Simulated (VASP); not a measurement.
Here is a VASP 6.6.1 calculation.

POSCAR

```
Li
1.0
    0.0000000000      1.8392042202      1.8392042202
    1.8392042202      0.0000000000      1.8392042202
    1.8392042202      1.8392042202      0.0000000000
Li
1
Direct
    0.0000000000      0.0000000000      0.0000000000
```

Contents of INCAR.step1:

```
PREC = Accurate
ENCUT = 600
ISMEAR = 0
SIGMA = 0.1
LREAL = False
LASPH = True
NELM = 60
GGA = PE
ALGO = Normal
EDIFF = 1E-4
LWAVE = True
LCHARG = False
```

INCAR.step2

```
PREC = Accurate
ENCUT = 600
EDIFF = 1E-6
ISMEAR = 0
SIGMA = 0.1
LREAL = False
LASPH = True
NELM = 60
ALGO = Normal
ISIF = 3
LWAVE = False
LCHARG = False
METAGGA = R2SCAN
LMIXTAU = True
IBRION = 2
NSW = 70
EDIFFG = -0.008
PSTRESS = 250.0
ISTART = 1
```

File KPOINTS:

```
regular mesh
0
Gamma
  20 20 20
```

Potentials or basis: VASP PAW PBE potentials, release 64 (Li_sv).

Run with:

```sh
$ cat potpaw_PBE.64/Li_sv/POTCAR > POTCAR
$ cp INCAR.step1 INCAR
$ mpirun -np 1 vasp_std > vasp.out
$ cp INCAR.step2 INCAR
$ mpirun -np 1 vasp_std > vasp.out
```

(1) What does it give for the relaxed volume?

(2) What does it give for the relaxed cell?

Results:

(1) 10.99 Å³/atom.

(2) a = 2.495 Å, b = 2.495 Å, c = 2.495 Å, α = 60.00°, β = 60.00°, γ = 60.00°.

Caveat: the cutoff is under 1.25 times the usual one of these potentials, so pressure, stress and relaxed cells hold a basis-set (Pulay) error; the cell is relaxed towards a set pressure, so the run minimises the enthalpy, not the energy; the PAW data sets were made with another functional, which shifts forces and pressure a little.

Time and hardware: the r2SCAN cell relaxation behind this took 4 min on one MPI rank of Intel Xeon Platinum 8488C (Sapphire Rapids). The host was shared with other jobs, which can slow a run.
